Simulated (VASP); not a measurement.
**Li: single point with r2SCAN**

The system is Li.

```
Li
1.0
     0.00000    2.20200    2.31760
     2.20200    0.00000    2.31760
     2.20200    2.20200    0.00000
Li
1
Cartesian
  0.0000 0.0000 0.0000
```

This cell differs from its parent crystal: strain +0.0525 x Voigt [0, 0, 1, 0, 0, 0].

```yaml
Program: VASP 6.6.1
Task: single point
Functional: r2SCAN
Potentials_or_basis: VASP PAW PBE potentials, release 64 (Li_sv)
Cutoff: 830 eV
k_mesh: 18 × 18 × 18
Occupations: gaussian, width 0.15 eV
Spin: no spin polarisation
Dipole_correction: no
Further_INCAR_settings: ALGO = Normal; EDIFF = 1e-06; NBANDS = 8
```

The pressure is -0.9 GPa. The band gap on the k mesh is zero (an odd number of electrons rules out a gap without spin polarisation).

Stress tensor (GPa, compression positive):
```
-0.80  0.00  0.00
 0.00 -0.80  0.00
 0.00  0.00 -1.18
```

Levels at points of the mesh, in eV from the Fermi level:
```tsv
k point	band 1	band 2	band 3	band 4	band 5	band 6	band 7
(0.00, 0.00, 0.00)	-48.34	-3.71	14.90	14.90	14.94	18.03	18.24
(0.50, 0.00, 0.00)	-48.32	0.02	2.87	12.55	13.55	15.94	17.07
(0.50, 0.50, 0.00)	-48.32	1.16	4.22	9.19	9.19	11.05	15.97
(0.50, 0.00, 0.50)	-48.32	1.82	4.90	8.33	8.58	10.35	15.36
```

It took 19 min on 1 thread of Oxide Virtual Turin-like Processor (shared host), peak memory 0.23 GiB.

Caveat: the cell differs from its parent crystal (strain +0.0525 x Voigt [0, 0, 1, 0, 0, 0]); the PAW data sets were made with another functional, which shifts forces and pressure a little.
